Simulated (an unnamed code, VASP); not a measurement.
**Two plane-wave programs on SiO2**

```
Si O
1.0
     4.34980   -2.51198    0.00951
     4.34980    2.51198    0.00951
    -0.01307    0.00000    5.51103
Si O
3 6
Direct
  0.52259 0.47741 0.50000
  0.99963 0.52357 0.83334
  0.47643 0.00037 0.16666
  0.25468 0.58601 0.70496
  0.84004 0.41519 0.62835
  0.58481 0.15996 0.37165
  0.41399 0.74532 0.29504
  0.15916 0.25535 0.03804
  0.74465 0.84084 0.96196
```

Alike in both runs: functional PBE; k mesh 6 × 6 × 4; no spin polarisation.

The unnamed code relaxed the structure, and its values are those at the end. VASP's run is a single point on that final structure, the one shown.

```csv
,VASP,unnamed code
version,VASP 6.6.1,unnamed code
potentials or method,"VASP PAW PBE potentials, release 64 (Si, O), cutoff 520 eV","scalar-relativistic, plane waves, PAW"
occupations,"gaussian, width 0.01 eV",fixed
valence electrons in the cell,48,48
```

|  | VASP | unnamed code | unnamed code less VASP |
| --- | --- | --- | --- |
| gap on the k mesh at the Fermi level (eV) | 5.68 | 5.68 | +0.001 |
| least direct gap on the mesh (eV) | 6.01 | 6.01 | -0.003 |
| pressure (GPa) | 0.1 | 0.0 | -0.11 |
| rms of the force components (eV/Å) | 0.005 | 0.000 | -0.0053 |

Cost of the runs:

- unnamed code: 33 s of wall time on 1 thread of an Arm Neoverse V2, started by `dft run input.yaml --threads 1 --pin off --max-ram 2560MiB --backend cpu --events-out ev --progress --plain --runs-dir out`.

Each time is that of a single run on a host shared with other jobs, which can slow it. The unnamed code's time covers its whole relaxation, of 2 steps. The unnamed code was a development build.
